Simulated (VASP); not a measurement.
# LuAl3N4 (Pm-3m) in VASP: a series of runs, part 2 of 2

VASP 6.6.1. Earlier steps stand in the parts before.

## 3. Relaxation of cell and atoms, PBE

This run uses another cell than the first one, of 16.42 Å³/atom.

Contents of INCAR:

```
  PREC = Accurate
  ENCUT = 600
  EDIFF = 1E-7
  ISMEAR = 0
  SIGMA = 0.15
  LREAL = False
  LASPH = True
  NELM = 120
  ALGO = Normal
  ISIF = 3
  LWAVE = False
  LCHARG = False
  GGA = PE
  IBRION = 2
  NSW = 36
  EDIFFG = -0.08
  GGA_COMPAT = False
  NELMIN = 4
```

Contents of KPOINTS:

```
regular mesh
0
Gamma
  3 3 3
```

Contents of POSCAR:

```
LuAl3N4
1.0
    5.0830540800      0.0000000000      0.0000000000
    0.0000000000      5.0830540800      0.0000000000
    0.0000000000      0.0000000000      5.0830540800
Lu Al N
1 3 4
Direct
    0.5000000000      0.5000000000      0.5000000000
    0.5000000000      0.0000000000      0.0000000000
    0.0000000000      0.5000000000      0.0000000000
    0.0000000000      0.0000000000      0.5000000000
    0.0000000000      0.0000000000      0.0000000000
    0.0000000000      0.5000000000      0.5000000000
    0.5000000000      0.0000000000      0.5000000000
    0.5000000000      0.5000000000      0.0000000000
```

Potentials or basis: VASP PAW PBE potentials, release 64 (Lu, Al, N).

Launch:

```console
> cat potpaw_PBE.64/Lu/POTCAR potpaw_PBE.64/Al/POTCAR potpaw_PBE.64/N/POTCAR > POTCAR
> mpirun -np 1 vasp_std > vasp.out
```

OUTCAR:

```text
PREC = Accurate
   ENCUT = 600
   EDIFF = 1E-7
   ISMEAR = 0
   LREAL = False
   LASPH = True
   NELM = 120
   ISIF = 3
   GGA = PE
   IBRION = 2
   NSW = 36
   EDIFFG = -0.08
   NELMIN = 4

 ion  position               nearest neighbor table
   1  0.500  0.500  0.500-   6 2.54   7 2.54   8 2.54   8 2.54   7 2.54   6 2.54
   2  0.500  0.000  0.000-   5 2.54   7 2.54   8 2.54   7 2.54   8 2.54   5 2.54
   3  0.000  0.500  0.000-   5 2.54   6 2.54   8 2.54   6 2.54   5 2.54   8 2.54
   4  0.000  0.000  0.500-   5 2.54   6 2.54   7 2.54   5 2.54   6 2.54   7 2.54
   5  0.000  0.000  0.000-   2 2.54   3 2.54   4 2.54   4 2.54   3 2.54   2 2.54
   6  0.000  0.500  0.500-   1 2.54   3 2.54   4 2.54   3 2.54   4 2.54   1 2.54
   7  0.500  0.000  0.500-   1 2.54   2 2.54   4 2.54   2 2.54   1 2.54   4 2.54
   8  0.500  0.500  0.000-   1 2.54   2 2.54   3 2.54   1 2.54   2 2.54   3 2.54

  LATTYP: Found a simple cubic cell.
 ALAT       =     5.0830540800

  Lattice vectors:

[... 176 lines left out ...]
 cond. band min:       3.0867098796   @ k =   0.0000   0.0000   0.0000
 fundamental gap:      0.2798903644
 Fermi energy:         2.9892464770

 k-point     1 :       0.0000    0.0000    0.0000
  band No.  band energies     occupation
      1     -52.0645      2.00000
      2     -22.7034      2.00000
      3     -22.7034      2.00000
      4     -22.7034      2.00000
      5     -10.0652      2.00000
      6      -8.9063      2.00000
[... 212 lines left out ...]
--------------------------------------- Ionic step        3  -------------------------------------------

 number of electron      53.9999994 magnetization

 Free energy of the ion-electron system (eV)
  ---------------------------------------------------
  ext. energy  EPLUGINS =         0.00000000
  ---------------------------------------------------
  free energy    TOTEN  =       -57.17346507 eV

  energy without entropy =      -57.17346507  energy(sigma->0) =      -57.17346507

 E-fermi :   8.5777     XC(G=0): -12.0641

 val. band max:        7.8916333269   @ k =   0.0000   0.0000   0.0000
 cond. band min:       9.3186469173   @ k =   0.0000   0.0000   0.0000
 fundamental gap:      1.4270135904
 Fermi energy:         8.5776666483

 k-point     1 :       0.0000    0.0000    0.0000
  band No.  band energies     occupation
      1     -45.9439      2.00000
      2     -17.0313      2.00000
      3     -17.0313      2.00000
      4     -17.0313      2.00000
      5      -8.7838      2.00000
      6      -6.2429      2.00000
[... 164 lines left out ...]
  FREE ENERGIE OF THE ION-ELECTRON SYSTEM (eV)
  ---------------------------------------------------
  free  energy   TOTEN  =       -57.1734650652 eV

  energy  without entropy=      -57.1734650652  energy(sigma->0) =      -57.17346507

 reached required accuracy - stopping structural energy minimisation
```

CONTCAR:

```text
LuAl3N4
   1.00000000000000
     4.3341168835045130   -0.0000000000000000    0.0000000000000000
     0.0000000000000000    4.3341168835045130    0.0000000000000000
    -0.0000000000000000   -0.0000000000000000    4.3341168835045130
  Lu              Al              N
     1     3     4
Direct
     0.5000000000000000    0.5000000000000000    0.5000000000000000
     0.5000000000000000    0.0000000000000000    0.0000000000000000
     0.0000000000000000    0.5000000000000000    0.0000000000000000
     0.0000000000000000    0.0000000000000000    0.5000000000000000
     0.0000000000000000    0.0000000000000000    0.0000000000000000
     0.0000000000000000    0.5000000000000000    0.5000000000000000
     0.5000000000000000    0.0000000000000000    0.5000000000000000
     0.5000000000000000    0.5000000000000000    0.0000000000000000

  0.00000000E+00  0.00000000E+00  0.00000000E+00
  0.00000000E+00  0.00000000E+00  0.00000000E+00
  0.00000000E+00  0.00000000E+00  0.00000000E+00
  0.00000000E+00  0.00000000E+00  0.00000000E+00
  0.00000000E+00  0.00000000E+00  0.00000000E+00
  0.00000000E+00  0.00000000E+00  0.00000000E+00
  0.00000000E+00  0.00000000E+00  0.00000000E+00
  0.00000000E+00  0.00000000E+00  0.00000000E+00
```

Wall time 3 min (1 thread of Intel Xeon (Emerald Rapids), shared host); peak memory 0.3 GiB.

Results:

- Free energy: -57.1735 eV
- Relaxed volume: 10.18 Å³/atom
- Relaxed cell: a = 4.334 Å, b = 4.334 Å, c = 4.334 Å, α = 90.00°, β = 90.00°, γ = 90.00°
- Space group after relaxing (to 0.1 Å): Pm-3m (No. 221)
- Energy gained by relaxing: 1049.5 meV/atom
- Ionic steps: 3
- Pressure after relaxing: -0.1 GPa
- Band gap on the k mesh: 1.43 eV

The path:
```
step  energy change (eV)  largest force (eV/Å)  pressure (GPa)  volume (Å³)
   1              0.0000                0.0000          -34.57       131.33
   2             -8.0007                0.0000           20.85        74.86
   3             -8.3963                0.0000           -0.12        81.41
```

Final structure:
```
CELL_PARAMETERS angstrom
4.33412 0.00000 0.00000
0.00000 4.33412 0.00000
0.00000 0.00000 4.33412
ATOMIC_POSITIONS crystal
Lu 0.50000 0.50000 0.50000
Al 0.50000 0.00000 0.00000
Al 0.00000 0.50000 0.00000
Al 0.00000 0.00000 0.50000
N 0.00000 0.00000 0.00000
N 0.00000 0.50000 0.50000
N 0.50000 0.00000 0.50000
N 0.50000 0.50000 0.00000
```

Levels at points of the mesh, in eV from the valence-band top:
```
           k point  band 23  band 24  band 25  band 26  band 27  band 28  band 29  band 30  band 31  band 32
(0.00, 0.00, 0.00)    -2.11    -2.11     0.00     0.00     0.00     1.43     1.43     2.02     2.02     2.02
```

Caveat: the volume moved by over 15 % at a fixed basis, so the end points are rough; spin-orbit coupling is left out, which moves the levels of the heavy elements.

## 4. Single point, PBE

This run uses another cell than the first one, of 10.16 Å³/atom.

Contents of INCAR:

```
SYSTEM = LuAl3N4
ALGO = Normal ; EDIFF = 1E-6
ENCUT = 600 ; GGA = PE
GGA_COMPAT = .FALSE. ; ISIF = 2
ISMEAR = 0 ; LASPH = .TRUE.
LCHARG = .FALSE. ; LREAL = .FALSE.
LWAVE = .FALSE. ; NBANDS = 37
NELM = 120 ; PREC = Accurate
SIGMA = 0.15
```

Contents of KPOINTS:

```
k-points
0
G
  3 3 3
  0 0 0
```

Changes to POSCAR since step 3:

```diff
@@ -2,5 +2,5 @@
 1.0
-    5.0830540800      0.0000000000      0.0000000000
-    0.0000000000      5.0830540800      0.0000000000
-    0.0000000000      0.0000000000      5.0830540800
+    4.3324341176      0.0000000000      0.0000000000
+    0.0000000000      4.3324341176      0.0000000000
+    0.0000000000      0.0000000000      4.3324341176
 Lu Al N
```

Launch:

```console
> cat potpaw_PBE.64/Lu/POTCAR potpaw_PBE.64/Al/POTCAR potpaw_PBE.64/N/POTCAR > POTCAR
> mpirun -np 1 vasp_std > vasp.out
```

Wall time 22 s (1 thread of Intel Xeon 8481C, shared host); peak memory 0.22 GiB.

Results (log left out):

- Free energy: -57.1209 eV
- Pressure: 0.0 GPa
- Band gap on the k mesh: 1.43 eV

Levels at points of the mesh, in eV from the valence-band top:
```
           k point  band 25  band 26  band 27  band 28  band 29  band 30
(0.00, 0.00, 0.00)     0.00     0.00     0.00     1.43     1.43     1.65
```

Caveat: the k points lie up to 0.48 Å⁻¹ apart; spin-orbit coupling is left out, which moves the levels of the heavy elements.

## 5. Summary

```csv
task,cell,gap on the mesh (eV),pressure (GPa),relaxed volume (Å³/atom)
relaxation of cell and atoms,"relaxed from a = 4.575 Å, 8 atoms",1.43,-0.4,10.18
relaxation of cell and atoms,"relaxed from a = 5.083 Å, 8 atoms",1.43,-0.1,10.18
single point,"a = 4.332 Å, 8 atoms",1.43,0.0,-
```

Alike in all rows: level PBE; potentials or basis VASP PAW PBE potentials, release 64 (Lu, Al, N); no spin polarisation; k mesh 3 × 3 × 3; cutoff (eV) 600; smearing gaussian 0.15 eV.

Caveats: some runs use coarse meshes; spin-orbit coupling is left out, which moves the levels of the heavy elements; the volume moved by over 15 % at a fixed basis, so the end points are rough (at least some runs).

Absolute energies hang on the potentials; compare differences alone.
